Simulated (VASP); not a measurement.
# CoO (Pm-3m) in VASP: single point with PBE+U

Aim: the single point of CoO with PBE+U.

Everything below comes from runs of VASP 6.6.1. Logs are shortened: lines on timing, memory, paths and dates and some standing lists are left out, and cuts for length are marked.

### Step 1. The cell of the first run

Symmetry: Pm-3m, No. 221, cubic system. The conventional cell has a = 2.564 Å, b = 2.564 Å, c = 2.564 Å, α = 90.00°, β = 90.00°, γ = 90.00°. Within 2.9 Å of Co (site symmetry m-3m) lie 8 O at 2.22 Å and 6 Co at 2.56 Å. O (site symmetry m-3m) has 8 Co at 2.22 Å and 6 O at 2.56 Å within 2.9 Å.

### Step 2. Single point, PBE+U

Contents of INCAR:

```
SYSTEM = CoO
ALGO = Normal ; EDIFF = 1E-6
ENCUT = 700 ; GGA = PE
GGA_COMPAT = .False. ; ISIF = 2
ISMEAR = 0 ; LASPH = .True.
LCHARG = .False. ; LDAU = .True.
LDAUJ = 0 0 ; LDAUL = 2 -1
LDAUPRINT = 1 ; LDAUTYPE = 2
LDAUU = 3.32 0 ; LMAXMIX = 4
LREAL = .False. ; LWAVE = .False.
NBANDS = 18 ; NELM = 200
PREC = Accurate ; SIGMA = 0.02
```

Contents of KPOINTS:

```
k-points
0
Gamma
  10 10 10
  0 0 0
```

Contents of POSCAR:

```
CoO
1.0
    2.5638044542      0.0000000000      0.0000000000
    0.0000000000      2.5638044542      0.0000000000
    0.0000000000      0.0000000000      2.5638044542
Co O
1 1
Direct
    0.0000000000      0.0000000000      0.0000000000
    0.5000000000      0.5000000000      0.5000000000
```

Potentials or basis: VASP PAW PBE potentials, release 64 (Co_sv, O).

Started as:

```console
> cat potpaw_PBE.64/Co_sv/POTCAR potpaw_PBE.64/O/POTCAR > POTCAR
> mpirun -np 1 vasp_std > vasp.out
```

OUTCAR:

```text
SYSTEM = CoO
   EDIFF = 1E-6
   ENCUT = 700
   GGA = PE
   ISIF = 2
   ISMEAR = 0
   LASPH = .True.
   LREAL = .False.
   NELM = 200
   PREC = Accurate

 ion  position               nearest neighbor table
   1  0.000  0.000  0.000-   2 2.22   2 2.22   2 2.22   2 2.22   2 2.22   2 2.22   2 2.22   2 2.22

   2  0.500  0.500  0.500-   1 2.22   1 2.22   1 2.22   1 2.22   1 2.22   1 2.22   1 2.22   1 2.22

  LATTYP: Found a simple cubic cell.
 ALAT       =     2.5638044542

  Lattice vectors:

 A1 = (   2.5638044542,   0.0000000000,   0.0000000000)
 A2 = (   0.0000000000,   2.5638044542,   0.0000000000)
 A3 = (   0.0000000000,   0.0000000000,   2.5638044542)

Analysis of symmetry for initial positions (statically):
=====================================================================
 Subroutine PRICEL returns:
 Original cell was already a primitive cell.

 Routine SETGRP: Setting up the symmetry group for a
 simple cubic supercell.

 Subroutine GETGRP returns: Found 48 space group operations
 (whereof 48 operations were pure point group operations)
 out of a pool of 48 trial point group operations.

The static configuration has the point symmetry O_h .

Analysis of symmetry for dynamics (positions and initial velocities):
=====================================================================
 Subroutine PRICEL returns:
 Original cell was already a primitive cell.

 Routine SETGRP: Setting up the symmetry group for a
 simple cubic supercell.

 Subroutine GETGRP returns: Found 48 space group operations
 (whereof 48 operations were pure point group operations)
 out of a pool of 48 trial point group operations.

The dynamic configuration has the point symmetry O_h .

 Subroutine INISYM returns: Found 48 space group operations
 (whereof 48 operations are pure point group operations),
 and found     1 'primitive' translations

----------------------------------------------------------------------------------------

                                     Primitive cell

  volume of cell :      16.8521

  direct lattice vectors                    reciprocal lattice vectors
     2.563804454  0.000000000  0.000000000     0.390045348  0.000000000  0.000000000
     0.000000000  2.563804454  0.000000000     0.000000000  0.390045348  0.000000000
     0.000000000  0.000000000  2.563804454     0.000000000  0.000000000  0.390045348

  length of vectors
     2.563804454  2.563804454  2.563804454     0.390045348  0.390045348  0.390045348

  position of ions in fractional coordinates (direct lattice)
     0.000000000  0.000000000  0.000000000
     0.500000000  0.500000000  0.500000000

  ion indices of the primitive-cell ions
   primitive index   ion index
                 1           1
                 2           2

----------------------------------------------------------------------------------------

 KPOINTS: k-points

Automatic generation of k-mesh.
 Grid dimensions read from file:
 generate k-points for:   10   10   10

 Generating k-lattice:

  Cartesian coordinates                     Fractional coordinates (reciprocal lattice)
     0.039004535  0.000000000  0.000000000     0.100000000  0.000000000  0.000000000
     0.000000000  0.039004535  0.000000000     0.000000000  0.100000000  0.000000000
     0.000000000  0.000000000  0.039004535     0.000000000  0.000000000  0.100000000

  Length of vectors
     0.039004535  0.039004535  0.039004535

  Shift w.r.t. Gamma in fractional coordinates (k-lattice)
     0.000000000  0.000000000  0.000000000

 Subroutine IBZKPT returns following result:
 ===========================================

 Found     56 irreducible k-points:

 Following reciprocal coordinates:
            Coordinates               Weight
[... 32 lines left out ...]
   NGXF,Y,Z  is equivalent  to a cutoff of  31.12, 31.12, 31.12 a.u.
 SYSTEM =  CoO
   PREC   = accura    normal or accurate (medium, high low for compatibility)
   ISTART =      0    job   : 0-new  1-cont  2-samecut
   ICHARG =      2    charge: 1-file 2-atom 10-const
   ISPIN  =      1    spin polarized calculation?
   LNONCOLLINEAR =      F non collinear calculations
   LSORBIT =      F    spin-orbit coupling
   LASPH  =      T    aspherical Exc in radial PAW
   ENCUT  =  700.0 eV  51.45 Ry    7.17 a.u.   5.53  5.53  5.53*2*pi/ulx,y,z
   NELM   =    200;   NELMIN=  2; NELMDL= -5     # of ELM steps
   EDIFF  = 0.1E-05   stopping-criterion for ELM
   LREAL  =      F    real-space projection
   EDIFFG = 0.1E-04   stopping-criterion for IOM
   NSW    =      0    number of steps for IOM
   IBRION =     -1    ionic relax: 0-MD 1-quasi-New 2-CG
   NFREE  =      0    steps in history (QN), initial steepest desc. (CG)
   ISIF   =      2    stress and relaxation
   ISYM   =      2    0-nonsym 1-usesym 2-fastsym
   POTIM  = 0.5000    time-step for ionic-motion
   TEBEG  =    0.0;   TEEND  =   0.0 temperature during run
   PSTRESS=    0.0 pullay stress
   NELECT =      23.0000    total number of electrons
   NUPDOWN=      -1.0000    fix difference up-down
   EMIN   =  10.00;   EMAX   =-10.00  energy-range for DOS
   EFERMI =   0.00;   METHOD = LEGACY
   ISMEAR =     0;   SIGMA  =   0.02  broadening in eV -4-tet -1-fermi 0-gaus
   EFERMI_NEDOS =   21; number of points for ismear=-14 and -15
   IALGO  =     38    algorithm
   IMIX   =      4    mixing-type and parameters
     AMIX     =   0.40;   BMIX     =  1.00
     AMIX_MAG =   1.60;   BMIX_MAG =  1.00
  volume/ion in A,a.u.               =       8.43        56.86
  Fermi-wavevector in a.u.,A,eV,Ry     =   1.815930  3.431611 44.866618  3.297603
  Thomas-Fermi vector in A             =   2.873449
   LORBIT       =      0    0 simple, 1 ext, 2 COOP (PROOUT), +10 PAW based schemes
 LDA+U is selected, type is set to LDAUTYPE =  2
   angular momentum for each species LDAUL =     2   -1
   U (eV)           for each species LDAUU =   3.3  0.0
   J (eV)           for each species LDAUJ =   0.0  0.0
   GGA     = PE    functional components
   LHFCALC =     F    Hartree Fock is set to
   AEXX    =    0.0000 exact exchange contribution
   IVDW    =     0    specifies the selected vdW correction
   LEPSILON=     F    determine dielectric tensor
   LRPA    =     F    only Hartree local field effects (RPA)
 non-spin polarized calculation
 Gauss-broadening in eV      SIGMA  =   0.02
  energy-cutoff  :      700.00
  volume of cell :       16.85
 maximum number of plane-waves:       739
 NGX is ok and might be reduce to    24
   NGX = 11   NGY = 11   NGZ = 11

atom =   1  type =  1  l = 2

 onsite density matrix

spin component  1

  0.5728  0.0000  0.0000 -0.0000  0.0000
  0.0000  0.5728 -0.0000 -0.0000 -0.0000
  0.0000 -0.0000  0.8702 -0.0000  0.0000
 -0.0000 -0.0000 -0.0000  0.5728  0.0000
  0.0000 -0.0000  0.0000  0.0000  0.8702

spin component  2

  0.5728  0.0000  0.0000 -0.0000  0.0000
  0.0000  0.5728 -0.0000 -0.0000 -0.0000
  0.0000 -0.0000  0.8702 -0.0000  0.0000
 -0.0000 -0.0000 -0.0000  0.5728  0.0000
  0.0000 -0.0000  0.0000  0.0000  0.8702

 occupancies and eigenvectors

  o =  0.5728  v =  1.0000  0.0000  0.0000  0.0000  0.0000  0.0000  0.0000  0.0000  0.0000  0.0000      0.0000  0.0000  0.0000  0.0000  0.0000  0.0000  0.0000  0.0000  0.0000  0.0000
  o =  0.5728  v =  0.0000  0.0000  0.0000  0.0000  0.0000  1.0000  0.0000  0.0000  0.0000  0.0000      0.0000  0.0000  0.0000  0.0000  0.0000  0.0000  0.0000  0.0000  0.0000  0.0000
  o =  0.5728  v =  0.0000  0.5861  0.0000  0.8102 -0.0000  0.0000  0.0000  0.0000  0.0000  0.0000      0.0000  0.0000  0.0000  0.0000  0.0000  0.0000  0.0000  0.0000  0.0000  0.0000
  o =  0.5728  v =  0.0000  0.0000  0.0000  0.0000  0.0000  0.0000  0.5861  0.0000  0.8102 -0.0000      0.0000  0.0000  0.0000  0.0000  0.0000  0.0000  0.0000  0.0000  0.0000  0.0000
  o =  0.5728  v =  0.0000 -0.8102 -0.0000  0.5861  0.0000  0.0000  0.0000  0.0000  0.0000  0.0000      0.0000  0.0000  0.0000  0.0000  0.0000  0.0000  0.0000  0.0000  0.0000  0.0000
  o =  0.5728  v =  0.0000  0.0000  0.0000  0.0000  0.0000  0.0000 -0.8102 -0.0000  0.5861  0.0000      0.0000  0.0000  0.0000  0.0000  0.0000  0.0000  0.0000  0.0000  0.0000  0.0000
  o =  0.8702  v =  0.0000  0.0000  0.0000  0.0000  0.0000  0.0000 -0.0000  1.0000 -0.0000 -0.0056      0.0000  0.0000  0.0000  0.0000  0.0000  0.0000  0.0000  0.0000  0.0000  0.0000
  o =  0.8702  v =  0.0000 -0.0000  1.0000 -0.0000 -0.0056  0.0000  0.0000  0.0000  0.0000  0.0000      0.0000  0.0000  0.0000  0.0000  0.0000  0.0000  0.0000  0.0000  0.0000  0.0000
  o =  0.8702  v =  0.0000  0.0000  0.0000  0.0000  0.0000  0.0000  0.0000 -0.0056  0.0000 -1.0000      0.0000  0.0000  0.0000  0.0000  0.0000  0.0000  0.0000  0.0000  0.0000  0.0000
  o =  0.8702  v =  0.0000  0.0000 -0.0056  0.0000 -1.0000  0.0000  0.0000  0.0000  0.0000  0.0000      0.0000  0.0000  0.0000  0.0000  0.0000  0.0000  0.0000  0.0000  0.0000  0.0000

 number of electron      23.0000036 magnetization

 Free energy of the ion-electron system (eV)
  ---------------------------------------------------
  ext. energy  EPLUGINS =         0.00000000
  ---------------------------------------------------
  free energy    TOTEN  =        -8.50174777 eV

  energy without entropy =       -8.50105759  energy(sigma->0) =       -8.50140268

 E-fermi :  10.3941     XC(G=0): -13.6513

 val. band max:       10.3855920719   @ k =   0.4000   0.0000   0.0000
 cond. band min:      10.3955342590   @ k =   0.5000   0.0000   0.0000
 fundamental gap:      0.0099421871
 Fermi energy:        10.3940686214

 k-point     1 :       0.0000    0.0000    0.0000
  band No.  band energies     occupation
      1     -83.9096      2.00000
      2     -47.1735      2.00000
      3     -47.1735      2.00000
      4     -47.1735      2.00000
      5     -10.5437      2.00000
      6       6.8206      2.00000
[... 481 lines left out ...]
      5      -9.5539      2.00000
      6       3.1645      2.00000
[... 10 lines left out ...]
     17      29.6200      0.00000
     18      29.7797      0.00000

 [... further k-points ...]

------------------------ aborting loop because EDIFF is reached ----------------------------------------

  FORCE on cell =-STRESS in cart. coord.  units (eV):
  Direction    XX          YY          ZZ          XY          YZ          ZX
  --------------------------------------------------------------------------------------
  -------------------------------------------------------------------------------------
  Total       -0.2251519     -0.2251519     -0.2251519      0.0000000      0.0000000      0.0000000
  in kB      -21.4058028    -21.4058028    -21.4058028      0.0000000      0.0000000      0.0000000
  external PRESSURE =     -21.4058028 kB  Pullay stress =       0.0000000 kB

 VOLUME and BASIS-vectors are now :
 -----------------------------------------------------------------------------
  energy-cutoff  :      700.00
  volume of cell :       16.85
      direct lattice vectors                 reciprocal lattice vectors
     2.563804454  0.000000000  0.000000000     0.390045348  0.000000000  0.000000000
     0.000000000  2.563804454  0.000000000     0.000000000  0.390045348  0.000000000
     0.000000000  0.000000000  2.563804454     0.000000000  0.000000000  0.390045348

 POSITION                                       TOTAL-FORCE (eV/Angst)
 -----------------------------------------------------------------------------------
      0.00000      0.00000      0.00000         0.000000      0.000000      0.000000
      1.28190      1.28190      1.28190         0.000000      0.000000      0.000000
 -----------------------------------------------------------------------------------
    total drift:                                0.000000      0.000000     -0.000000

  FREE ENERGIE OF THE ION-ELECTRON SYSTEM (eV)
  ---------------------------------------------------
  free  energy   TOTEN  =        -8.5017477665 eV

  energy  without entropy=       -8.5010575864  energy(sigma->0) =       -8.50140268
```

Run time: 13 s. Hardware: 1 thread of Intel Xeon 6975P-C (Granite Rapids), shared host; peak memory 0.15 GiB.

What came out:

```yaml
Free_energy: -8.5017 eV
Pressure: -2.1 GPa
Band_gap_on_the_k_mesh: zero (an odd number of electrons rules out a gap without spin polarisation)
```

Levels at points of the mesh, in eV from the Fermi level:
| k point | band 7 | band 8 | band 9 | band 10 | band 11 | band 12 | band 13 | band 14 | band 15 | band 16 |
| --- | --- | --- | --- | --- | --- | --- | --- | --- | --- | --- |
| (0.00, 0.00, 0.00) | -3.57 | -3.10 | -3.10 | -3.10 | -0.10 | -0.10 | -0.10 | 1.65 | 16.15 | 16.15 |
| (0.50, 0.00, 0.00) | -3.96 | -3.96 | -3.15 | -0.53 | 0.00 | 1.09 | 1.09 | 7.04 | 9.10 | 16.71 |
| (0.50, 0.50, 0.00) | -6.65 | -3.05 | -2.17 | -1.02 | -0.85 | -0.85 | -0.33 | 6.96 | 12.12 | 12.12 |
| (0.50, 0.50, 0.50) | -7.20 | -7.20 | -0.28 | -0.28 | 1.43 | 1.43 | 1.43 | 7.55 | 7.55 | 7.55 |

Eigenvalues of the final occupation matrices:
| site | spin | trace | eigenvalues |
| --- | --- | --- | --- |
| site 1 d | 1 | 3.46 | 0.57 0.57 0.57 0.87 0.87 |
| site 1 d | 2 | 3.46 | 0.57 0.57 0.57 0.87 0.87 |

Caveat: an odd number of electrons without spin polarisation forces a metal; a magnetic or distorted state may lie lower; the run has no spin polarisation; U without spin polarisation on a metal has little footing.
